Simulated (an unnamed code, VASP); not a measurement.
Li3ScPb2 in VASP and in the unnamed code

```
CELL_PARAMETERS angstrom
6.05762 0.00000 0.00000
-3.02881 5.24605 0.00000
0.00000 0.00000 3.31679
ATOMIC_POSITIONS crystal
Li 0.50000 0.50000 0.50000
Li 0.50000 0.00000 0.50000
Li 0.00000 0.50000 0.50000
Sc 0.00000 0.00000 0.00000
Pb 0.66667 0.33333 0.00000
Pb 0.33333 0.66667 0.00000
```

Change from the starting cell: species swapped into the CeB2Ir3 type (P6/mmm, No. 191).

Alike in both runs: task relaxation of cell and atoms; functional PBE; k mesh 3 × 3 × 6; occupations gaussian, width 0.1 eV; no spin polarisation.

|  | VASP | unnamed code |
| --- | --- | --- |
| version | VASP 6.6.1 | unnamed code |
| potentials or method | VASP PAW PBE potentials, release 64 (Li_sv, Sc_sv, Pb_d) | scalar-relativistic, plane waves, PAW |
| plane-wave cutoff (eV) | 600 | 420 |
| valence electrons in the cell | 48 | 48 |

VASP gave:

```
gap on the k mesh at the Fermi level, each at its own relaxed structure (eV)  : none
relaxed volume (Å³/atom)                                                      : 21.79
relaxed length of the cell vector where the two differ most in proportion (Å) : 4.531
```

Problem. Which values does the unnamed code return?

Solution. gap on the k mesh at the Fermi level, each at its own relaxed structure (eV): none; relaxed volume (Å³/atom): 22.27; relaxed length of the cell vector where the two differ most in proportion (Å): 4.680.

A gap of «none» marks a metal or a gap that the smearing closes.

The k mesh is coarse, so the values compare programs but aren't converged. Spin-orbit coupling is off throughout. Noted on VASP's run: the cutoff is under 1.25 times that of the potentials, so the pressure is a little rough; the volume moved by over 15 %.

How long it took:

- unnamed code: 62 s of wall time on 1 thread of an Arm Neoverse V1, started by `dft run input.yaml --threads 1 --pin off --max-ram 2048MiB --backend cpu --events-out ev --progress --plain --runs-dir out`.

Each run was timed once on a shared host, so it is rough. The unnamed code's time covers its whole relaxation, of 17 steps. The unnamed code was a development build. These times show the scale of the cost.
